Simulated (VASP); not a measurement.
# ZnS (F-43m) in VASP: single point with PBE+D4+U

Aim: the single point of ZnS with PBE+D4+U.

Program: VASP 6.6.1. These are calculated values, not measurements. Logs are shortened: lines on timing, memory, paths and dates and some standing lists are left out, and cuts for length are marked.

### Step 1. The cell of the first run

The structure is cubic, space group F-43m (No. 216). Conventional cell: a = 5.404 Å, b = 5.404 Å, c = 5.404 Å, α = 90.00°, β = 90.00°, γ = 90.00°. Within 3.1 Å of Zn (site symmetry -43m) lie 4 S at 2.34 Å. S (site symmetry -43m) has 4 Zn at 2.34 Å within 3.1 Å.

### Step 2. Single point, PBE+D4+U

INCAR

```
  PREC = Accurate
  ENCUT = 500
  EDIFF = 1E-6
  ISMEAR = 0
  SIGMA = 0.01
  LREAL = F
  LASPH = T
  NELM = 200
  ALGO = Normal
  ISIF = 2
  LWAVE = F
  LCHARG = T
  LDAU = T
  LDAUTYPE = 1
  LDAUL = 2 -1
  LDAUU = 5.4 0
  LDAUJ = 0.9 0
  LDAUPRINT = 1
  GGA = PE
  IVDW = 13
  LELF = T
  LVHAR = T
  NBANDS = 16
  GGA_COMPAT = F
```

KPOINTS

```
regular mesh
0
Gamma
  8 8 8
```

POSCAR

```
ZnS
1.0
    0.0000000000      2.7020000000      2.7020000000
    2.7020000000      0.0000000000      2.7020000000
    2.7020000000      2.7020000000      0.0000000000
Zn S
1 1
Direct
    0.2500000000      0.2500000000      0.2500000000
    0.0000000000      0.0000000000      0.0000000000
```

Potentials or basis: VASP PAW PBE potentials, release 64 (Zn, S).

On the command line:

```console
$ cat potpaw_PBE.64/Zn/POTCAR potpaw_PBE.64/S/POTCAR > POTCAR
$ mpirun -np 1 vasp_std > vasp.out
```

OUTCAR:

```text
PREC = Accurate
   ENCUT = 500
   EDIFF = 1E-6
   ISMEAR = 0
   LREAL = F
   LASPH = T
   NELM = 200
   ISIF = 2
   GGA = PE
   IVDW = 13

 ion  position               nearest neighbor table
   1  0.250  0.250  0.250-   2 2.34   2 2.34   2 2.34   2 2.34
   2  0.000  0.000  0.000-   1 2.34   1 2.34   1 2.34   1 2.34

  LATTYP: Found a face centered cubic cell.
 ALAT       =     5.4040000000

  Lattice vectors:

 A1 = (   0.0000000000,   2.7020000000,   2.7020000000)
 A2 = (   2.7020000000,   0.0000000000,   2.7020000000)
 A3 = (   2.7020000000,   2.7020000000,   0.0000000000)

Analysis of symmetry for initial positions (statically):
=====================================================================
 Subroutine PRICEL returns:
 Original cell was already a primitive cell.

 Routine SETGRP: Setting up the symmetry group for a
 face centered cubic supercell.

 Subroutine GETGRP returns: Found 24 space group operations
 (whereof 24 operations were pure point group operations)
 out of a pool of 48 trial point group operations.

The static configuration has the point symmetry T_d .

Analysis of symmetry for dynamics (positions and initial velocities):
=====================================================================
 Subroutine PRICEL returns:
 Original cell was already a primitive cell.

 Routine SETGRP: Setting up the symmetry group for a
 face centered cubic supercell.

 Subroutine GETGRP returns: Found 24 space group operations
 (whereof 24 operations were pure point group operations)
 out of a pool of 48 trial point group operations.

The dynamic configuration has the point symmetry T_d .

 Subroutine INISYM returns: Found 24 space group operations
 (whereof 24 operations are pure point group operations),
 and found     1 'primitive' translations

----------------------------------------------------------------------------------------

                                     Primitive cell

  volume of cell :      39.4535

  direct lattice vectors                    reciprocal lattice vectors
     0.000000000  2.702000000  2.702000000    -0.185048113  0.185048113  0.185048113
     2.702000000  0.000000000  2.702000000     0.185048113 -0.185048113  0.185048113
     2.702000000  2.702000000  0.000000000     0.185048113  0.185048113 -0.185048113

  length of vectors
     3.821205046  3.821205046  3.821205046     0.320512733  0.320512733  0.320512733

  position of ions in fractional coordinates (direct lattice)
     0.250000000  0.250000000  0.250000000
     0.000000000  0.000000000  0.000000000

  ion indices of the primitive-cell ions
   primitive index   ion index
                 1           1
                 2           2

----------------------------------------------------------------------------------------

 KPOINTS: regular mesh

Automatic generation of k-mesh.
 Grid dimensions read from file:
 generate k-points for:    8    8    8

 Generating k-lattice:

  Cartesian coordinates                     Fractional coordinates (reciprocal lattice)
    -0.023131014  0.023131014  0.023131014     0.125000000  0.000000000  0.000000000
     0.023131014 -0.023131014  0.023131014     0.000000000  0.125000000  0.000000000
     0.023131014  0.023131014 -0.023131014     0.000000000  0.000000000  0.125000000

  Length of vectors
     0.040064092  0.040064092  0.040064092

  Shift w.r.t. Gamma in fractional coordinates (k-lattice)
     0.000000000  0.000000000  0.000000000

 Subroutine IBZKPT returns following result:
 ===========================================

 Found     29 irreducible k-points:

 Following reciprocal coordinates:
            Coordinates               Weight
  0.000000  0.000000  0.000000      1.000000
[... 33 lines left out ...]
   PREC   = accura    normal or accurate (medium, high low for compatibility)
   ISTART =      0    job   : 0-new  1-cont  2-samecut
   ICHARG =      2    charge: 1-file 2-atom 10-const
   ISPIN  =      1    spin polarized calculation?
   LNONCOLLINEAR =      F non collinear calculations
   LSORBIT =      F    spin-orbit coupling
   LASPH  =      T    aspherical Exc in radial PAW
   ENCUT  =  500.0 eV  36.75 Ry    6.06 a.u.   6.97  6.97  6.97*2*pi/ulx,y,z
   NELM   =    200;   NELMIN=  2; NELMDL= -5     # of ELM steps
   EDIFF  = 0.1E-05   stopping-criterion for ELM
   LREAL  =      F    real-space projection
   EDIFFG = 0.1E-04   stopping-criterion for IOM
   NSW    =      0    number of steps for IOM
   IBRION =     -1    ionic relax: 0-MD 1-quasi-New 2-CG
   NFREE  =      0    steps in history (QN), initial steepest desc. (CG)
   ISIF   =      2    stress and relaxation
   ISYM   =      2    0-nonsym 1-usesym 2-fastsym
   POTIM  = 0.5000    time-step for ionic-motion
   TEBEG  =    0.0;   TEEND  =   0.0 temperature during run
   PSTRESS=    0.0 pullay stress
   NELECT =      18.0000    total number of electrons
   NUPDOWN=      -1.0000    fix difference up-down
   EMIN   =  10.00;   EMAX   =-10.00  energy-range for DOS
   EFERMI =   0.00;   METHOD = LEGACY
   ISMEAR =     0;   SIGMA  =   0.01  broadening in eV -4-tet -1-fermi 0-gaus
   EFERMI_NEDOS =   21; number of points for ismear=-14 and -15
   IALGO  =     38    algorithm
   IMIX   =      4    mixing-type and parameters
     AMIX     =   0.40;   BMIX     =  1.00
     AMIX_MAG =   1.60;   BMIX_MAG =  1.00
  volume/ion in A,a.u.               =      19.73       133.12
  Fermi-wavevector in a.u.,A,eV,Ry     =   1.260290  2.381602 21.610537  1.588330
  Thomas-Fermi vector in A             =   2.393807
   LORBIT       =      0    0 simple, 1 ext, 2 COOP (PROOUT), +10 PAW based schemes
 LDA+U is selected, type is set to LDAUTYPE =  1
   angular momentum for each species LDAUL =     2   -1
   U (eV)           for each species LDAUU =   5.4  0.0
   J (eV)           for each species LDAUJ =   0.9  0.0
   GGA     = PE    functional components
   LHFCALC =     F    Hartree Fock is set to
   AEXX    =    0.0000 exact exchange contribution
   IVDW    =    13    specifies the selected vdW correction
   LEPSILON=     F    determine dielectric tensor
   LRPA    =     F    only Hartree local field effects (RPA)
 non-spin polarized calculation
 Gauss-broadening in eV      SIGMA  =   0.01
  energy-cutoff  :      500.00
  volume of cell :       39.45
 maximum number of plane-waves:      1018
   NGX = 13   NGY = 13   NGZ = 13

atom =   1  type =  1  l = 2

 onsite density matrix

spin component  1

  0.9953  0.0000  0.0000 -0.0000 -0.0000
  0.0000  0.9953  0.0000  0.0000 -0.0000
  0.0000  0.0000  0.9826  0.0000  0.0000
 -0.0000  0.0000  0.0000  0.9953 -0.0000
 -0.0000 -0.0000  0.0000 -0.0000  0.9826

spin component  2

  0.9953  0.0000  0.0000 -0.0000 -0.0000
  0.0000  0.9953  0.0000  0.0000 -0.0000
  0.0000  0.0000  0.9826  0.0000  0.0000
 -0.0000  0.0000  0.0000  0.9953 -0.0000
 -0.0000 -0.0000  0.0000 -0.0000  0.9826

 occupancies and eigenvectors

  o =  0.9826  v =  0.0000 -0.0000 -0.3814  0.0000 -0.9244  0.0000  0.0000  0.0000  0.0000  0.0000      0.0000  0.0000  0.0000  0.0000  0.0000  0.0000  0.0000  0.0000  0.0000  0.0000
  o =  0.9826  v =  0.0000  0.0000  0.0000  0.0000  0.0000  0.0000 -0.0000 -0.3814  0.0000 -0.9244      0.0000  0.0000  0.0000  0.0000  0.0000  0.0000  0.0000  0.0000  0.0000  0.0000
  o =  0.9826  v =  0.0000 -0.0000 -0.9244  0.0000  0.3814  0.0000  0.0000  0.0000  0.0000  0.0000      0.0000  0.0000  0.0000  0.0000  0.0000  0.0000  0.0000  0.0000  0.0000  0.0000
  o =  0.9826  v =  0.0000  0.0000  0.0000  0.0000  0.0000  0.0000 -0.0000 -0.9244  0.0000  0.3814      0.0000  0.0000  0.0000  0.0000  0.0000  0.0000  0.0000  0.0000  0.0000  0.0000
  o =  0.9953  v =  1.0000  0.0000  0.0000  0.0000  0.0000  0.0000  0.0000  0.0000  0.0000  0.0000      0.0000  0.0000  0.0000  0.0000  0.0000  0.0000  0.0000  0.0000  0.0000  0.0000
  o =  0.9953  v =  0.0000  0.0000  0.0000  0.0000  0.0000  1.0000  0.0000  0.0000  0.0000  0.0000      0.0000  0.0000  0.0000  0.0000  0.0000  0.0000  0.0000  0.0000  0.0000  0.0000
  o =  0.9953  v =  0.0000  0.0000  0.0000  0.0000  0.0000  0.0000 -0.8009  0.0000 -0.5988  0.0000      0.0000  0.0000  0.0000  0.0000  0.0000  0.0000  0.0000  0.0000  0.0000  0.0000
  o =  0.9953  v =  0.0000 -0.8009  0.0000 -0.5988  0.0000  0.0000  0.0000  0.0000  0.0000  0.0000      0.0000  0.0000  0.0000  0.0000  0.0000  0.0000  0.0000  0.0000  0.0000  0.0000
  o =  0.9953  v =  0.0000  0.0000  0.0000  0.0000  0.0000  0.0000 -0.5988  0.0000  0.8009 -0.0000      0.0000  0.0000  0.0000  0.0000  0.0000  0.0000  0.0000  0.0000  0.0000  0.0000
  o =  0.9953  v =  0.0000 -0.5988  0.0000  0.8009 -0.0000  0.0000  0.0000  0.0000  0.0000  0.0000      0.0000  0.0000  0.0000  0.0000  0.0000  0.0000  0.0000  0.0000  0.0000  0.0000

 number of electron      18.0000000 magnetization

 Free energy of the ion-electron system (eV)
  ---------------------------------------------------
  ext. energy  EPLUGINS =         0.00000000
  ---------------------------------------------------
  free energy    TOTEN  =        -6.53660474 eV

  energy without entropy =       -6.53660474  energy(sigma->0) =       -6.53660474

 E-fermi :   1.9876     XC(G=0):  -9.6039

 val. band max:        1.8588814052   @ k =   0.0000   0.0000   0.0000
 cond. band min:       4.2665713339   @ k =   0.0000   0.0000   0.0000
 fundamental gap:      2.4076899288
 Fermi energy:         1.9875852931

 k-point     1 :       0.0000    0.0000    0.0000
  band No.  band energies     occupation
      1     -11.0199      2.00000
      2      -5.9627      2.00000
      3      -5.9627      2.00000
      4      -5.9627      2.00000
      5      -5.5435      2.00000
      6      -5.5435      2.00000
[... 433 lines left out ...]
      3      -5.8064      2.00000
      4      -5.5830      2.00000
      5      -5.5324      2.00000
      6      -5.2207      2.00000
[... 8 lines left out ...]
     15      15.3787      0.00000
     16      16.2815      0.00000

 [... further k-points ...]

------------------------ aborting loop because EDIFF is reached ----------------------------------------

  DFT-D4 for vdW energy calculation

  Edisp (eV):   -0.61169

  FORCE on cell =-STRESS in cart. coord.  units (eV):
  Direction    XX          YY          ZZ          XY          YZ          ZX
  --------------------------------------------------------------------------------------
  -------------------------------------------------------------------------------------
  Total      -0.59970    -0.59970    -0.59970    -0.00000    -0.00000    -0.00000
  in kB     -24.35351   -24.35351   -24.35351    -0.00000    -0.00000    -0.00000
  external pressure =      -24.35 kB  Pullay stress =        0.00 kB

 VOLUME and BASIS-vectors are now :
 -----------------------------------------------------------------------------
  energy-cutoff  :      500.00
  volume of cell :       39.45
      direct lattice vectors                 reciprocal lattice vectors
     0.000000000  2.702000000  2.702000000    -0.185048113  0.185048113  0.185048113
     2.702000000  0.000000000  2.702000000     0.185048113 -0.185048113  0.185048113
     2.702000000  2.702000000  0.000000000     0.185048113  0.185048113 -0.185048113

 POSITION                                       TOTAL-FORCE (eV/Angst)
 -----------------------------------------------------------------------------------
      1.35100      1.35100      1.35100         0.000000      0.000000      0.000000
      0.00000      0.00000      0.00000        -0.000000     -0.000000     -0.000000
 -----------------------------------------------------------------------------------
    total drift:                               -0.000001     -0.000001     -0.000001

  FREE ENERGIE OF THE ION-ELECTRON SYSTEM (eV)
  ---------------------------------------------------
  free  energy   TOTEN  =        -7.1482944261 eV

  energy  without entropy=       -7.1482944261  energy(sigma->0) =       -7.14829443
```

It took 19 s on 1 thread of Intel Xeon 8481C, shared host; peak memory 0.16 GiB.

What came out:

```yaml
Free_energy: -7.1483 eV
Pressure: -2.4 GPa
Band_gap_on_the_k_mesh: 2.41 eV
Dispersion_energy_per_atom: -0.306 eV
```

Eigenvalues of the final occupation matrices:
| site | spin | trace | eigenvalues |
| --- | --- | --- | --- |
| site 1 d | 1 | 4.95 | 0.98 0.98 1.00 1.00 1.00 |
| site 1 d | 2 | 4.95 | 0.98 0.98 1.00 1.00 1.00 |
